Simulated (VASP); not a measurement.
Wanted: the native input for a VASP 6.6.1 run.

| Item | Value |
| --- | --- |
| Task | single point |
| Functional | PBE |
| Potentials or basis | VASP PAW PBE potentials, release 64 (Ni, O) |
| Cutoff | 520 eV |
| k mesh | 6 × 6 × 4 |
| Occupations | gaussian, width 0.1 eV |
| Spin | no spin polarisation |
| Dipole correction | no |
| Further INCAR settings | ALGO = Normal; EDIFF = 1e-06; NBANDS = 24 |

The structure of NiO lies in POSCAR:

```
NiO
1.0
    3.5957334639      0.0000000000      0.0123167556
    0.0000000000      2.6429907451      0.0000000000
   -0.0379813296      0.0000000000      4.9395995310
Ni O
2 2
Direct
    0.0000000000      0.0000000000      0.0000000000
    0.0000000000      0.0000000000      0.5000000000
    0.8273803888      0.5000000000      0.2494869475
    0.1726196112      0.5000000000      0.7505130525
```

One way to write it, as run:

INCAR

```
PREC = Accurate ; ENCUT = 520
EDIFF = 1E-6 ; ISMEAR = 0
SIGMA = 0.1 ; LREAL = False
LASPH = True ; NELM = 80
ALGO = Normal ; ISIF = 2
LWAVE = False ; LCHARG = True
GGA = PE ; LELF = True
LVHAR = True ; NBANDS = 24
```

KPOINTS

```
regular mesh
0
Gamma
  6 6 4
```

Potentials or basis: VASP PAW PBE potentials, release 64 (Ni, O).

Launch:

```bash
$ cat potpaw_PBE.64/Ni/POTCAR potpaw_PBE.64/O/POTCAR > POTCAR
$ mpirun -np 1 vasp_std > vasp.out
```

Results of the run:

```
Pressure               : 0.6 GPa
Largest force          : 0.033 eV/Å
Band gap on the k mesh : zero (band 16 reaches 4.63 eV, above the bottom of band 17 at 4.55 eV)
```

Caveat: the k points lie up to 0.40 Å⁻¹ apart; the run has no spin polarisation; semilocal functionals often make such compounds metallic where correlation or magnetic order opens a gap, which also shifts bond lengths.

It took 98 s on 1 thread of AMD EPYC 7R13 Processor (Zen 3), with other jobs on the host, peak memory 0.16 GiB.
